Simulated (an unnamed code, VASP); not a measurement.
**One calculation of MgO2, two programs**

File INCAR:

```
PREC = Accurate
ENCUT = 840
EDIFF = 1E-6
ISMEAR = 0
SIGMA = 0.05
LREAL = False
LASPH = True
NELM = 120
ALGO = Normal
ISIF = 2
LWAVE = False
LCHARG = False
GGA = PS
NBANDS = 18
GGA_COMPAT = False
```

KPOINTS

```
regular mesh
0
Gamma
  12 12 12
```

Contents of POSCAR:

```
MgO2
1.0
    1.6448800414      0.9496719347      3.3192799312
   -1.6448800414      0.9496719347      3.3192799312
    0.0000000000     -1.8993438694      3.3192799312
Mg O
1 2
Direct
    0.0000000000      0.0000000000      0.0000000000
    0.4287860000      0.4287860000      0.4287860000
    0.5712140000      0.5712140000      0.5712140000
```

Input for the unnamed code:

```yaml
crystal:
  lattice:
    - [1.6448800414, 0.9496719347, 3.3192799312]
    - [-1.6448800414, 0.9496719347, 3.3192799312]
    - [0.0, -1.8993438694, 3.3192799312]
  atoms:
    - { symbol: Mg, position: [0.0, 0.0, 0.0] }
    - { symbol: O, position: [0.428786, 0.428786, 0.428786] }
    - { symbol: O, position: [0.571214, 0.571214, 0.571214] }
basis:
  ecutwfc: 420
kpoints:
  mp_grid: { grid: [12, 12, 12] }
hamiltonian:
  xc: pbesol
scf:
  occupations: { method: gaussian, width: 0.05 }
output:
  forces: true
  stress: true
  eigenvalues: true
```

Change from the starting cell: strain +0.025 along x and y, -0.050 along z, atoms carried along.

Alike in both runs: task single point; functional PBEsol; k mesh 12 × 12 × 12; occupations gaussian, width 0.05 eV; no spin polarisation.

```csv
,VASP,unnamed code
version,VASP 6.6.1,unnamed code
potentials or method,"VASP PAW PBE potentials, release 64 (Mg_sv, O)","scalar-relativistic, plane waves, PAW"
plane-wave cutoff (eV),840,420
valence electrons in the cell,22,22
```

```csv
,VASP,unnamed code,unnamed code less VASP
gap on the k mesh at the Fermi level (eV),2.92,2.93,+0.011
least direct gap on the mesh (eV),3.13,3.15,+0.016
pressure (GPa),0.8,0.3,-0.49
"traceless stress, the component that is largest in VASP (GPa)",20.03,18.97,-1.063
rms of the force components (eV/Å),0.907,0.814,-0.0930
```

VASP's potentials were made for PBE, not for PBEsol. Atom by atom the forces differ by 0.093 eV/Å (rms over components).

How long it took:

|  | unnamed code | VASP |
| --- | --- | --- |
| wall time | 6.6 s | not given |
| run on | 1 thread | 1 core |
| processor | Intel Xeon Platinum 8259CL (Skylake/Cascade Lake) | AMD EPYC 7R43 (Zen 3) |
| launch command | `dft run input.yaml --threads 1 --pin off --max-ram 2560MiB --backend cpu --events-out ev --progress --plain --runs-dir out` | `mpirun -np 1 vasp_std > vasp.out` |

Each time is that of a single run on a shared host, so it is rough. A time includes anything else that the run computed. The unnamed code was a development build.
